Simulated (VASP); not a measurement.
**Mg3CdSe4: single point with PBE**

Mg3CdSe4:

```xyz
8
Lattice="-2.7891 2.7891 5.5871 2.7891 -2.7891 5.5871 2.7891 2.7891 -5.5871" Properties=species:S:1:pos:R:3 pbc="T T T"
Mg    2.7891    0.0000    2.7936
Mg    0.0000    0.0000    5.5871
Mg    0.0000    2.7891    2.7936
Cd    0.0000    0.0000    0.0000
Se    2.7891    0.0000    0.0000
Se    0.0000    0.0000    8.3125
Se    0.0000    0.0000    2.8617
Se    0.0000    2.7891    0.0000
```

| Quantity | Value |
| --- | --- |
| Program | VASP 6.6.1 |
| Task | single point |
| Functional | PBE |
| Potentials or basis | VASP PAW PBE potentials, release 64 (Mg, Cd, Se) |
| Cutoff | 600 eV |
| k mesh | 4 × 4 × 4 |
| Occupations | gaussian, width 0.1 eV |
| Spin | no spin polarisation |
| Dipole correction | no |
| Further INCAR settings | ALGO = Normal; EDIFF = 1e-06; NBANDS = 31 |

```
Pressure               : -0.1 GPa
Largest force          : 0.039 eV/Å
Band gap on the k mesh : 0.27 eV (least direct gap 0.99 eV)
```

Forces in eV/Å, atoms in the order of the input:
```
Mg   0.000  0.000  0.000
Mg   0.000  0.000  0.000
Mg   0.000  0.000  0.000
Cd   0.000  0.000  0.000
Se   0.000  0.000  0.000
Se   0.000  0.000 -0.039
Se   0.000  0.000  0.039
Se   0.000  0.000  0.000
```

Levels at points of the mesh, in eV from the valence-band top:
```
           k point  band 18  band 19  band 20  band 21  band 22  band 23  band 24  band 25
(0.00, 0.00, 0.00)    -2.09    -0.46    -0.46    -0.45     0.54     1.60     3.72     3.83
(0.50, 0.00, 0.00)    -1.76    -1.63    -1.06    -0.71     3.37     3.74     4.16     4.17
(0.50, 0.50, 0.00)    -0.91    -0.85    -0.48     0.00     3.25     3.28     4.14     4.20
(0.50, 0.50, 0.50)    -1.43    -1.43    -1.31    -1.31     0.27     1.27     3.24     3.38
```

Run time: 2.6 min on 1 thread of Intel Xeon 8481C, with other jobs on the host, peak memory 0.46 GiB.

Caveat: semilocal functionals underestimate gaps, and a narrow one can read as zero. A k mesh can miss the band edges.
